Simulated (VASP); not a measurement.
Here is a VASP 6.6.1 calculation.

The input INCAR:

```
SYSTEM = ScAl2As3
ALGO = Normal
EDIFF = 1E-7
EDIFFG = -0.08
ENCUT = 500
GGA = PE
GGA_COMPAT = .False.
IBRION = 2
ISIF = 3
ISMEAR = 0
LASPH = .True.
LCHARG = .False.
LREAL = .False.
LWAVE = .False.
NELM = 120
NELMIN = 4
NSW = 36
PREC = Accurate
SIGMA = 0.2
```

File KPOINTS:

```
k-points
0
Gamma
  3 3 4
  0 0 0
```

The input POSCAR:

```
ScAl2As3
1.0
    5.3409583900      0.0000000000      0.0000000000
    0.0000000000      5.3409583900      0.0000000000
    0.0000000000      0.0000000000      4.2256398800
Sc Al As
1 2 3
Direct
    0.0000000000      0.0000000000      0.5000000000
    0.0000000000      0.5000000000      0.5000000000
    0.5000000000      0.0000000000      0.5000000000
    0.0000000000      0.5000000000      0.0000000000
    0.5000000000      0.0000000000      0.0000000000
    0.5000000000      0.5000000000      0.5000000000
```

Potentials or basis: VASP PAW PBE potentials, release 64 (Sc_sv, Al, As).

The run is started by

```console
$ cat potpaw_PBE.64/Sc_sv/POTCAR potpaw_PBE.64/Al/POTCAR potpaw_PBE.64/As/POTCAR > POTCAR
$ mpirun -np 1 vasp_std > vasp.out
```

Task: Estimate the relaxed volume.

Result: 23.89 Å³/atom.

Task: What does it give for the band gap on the k mesh?

Result: Zero (bands 16 and 17 overlap by 0.42 eV).

The path:
| step | energy change (eV) | largest force (eV/Å) | pressure (GPa) | volume (Å³) |
| --- | --- | --- | --- | --- |
| 1 | 0.0000 | 0.0000 | 17.84 | 120.54 |
| 2 | -1.2833 | 0.0000 | -4.84 | 162.03 |
| 3 | -1.7778 | 0.0000 | 0.40 | 142.86 |
| 4 | -1.7777 | 0.0000 | 0.22 | 143.32 |

Caveat: the k points lie up to 0.38 Å⁻¹ apart in the final cell; the volume moved by over 15 % at a fixed basis, so the end points are rough; semilocal functionals underestimate gaps, and a narrow one can read as zero.

Time and hardware: the PBE cell relaxation behind this (6 atoms in its input) took 3.2 min (wall time) on one MPI rank of Intel Xeon 8481C. The host was shared with other jobs, which can slow a run.
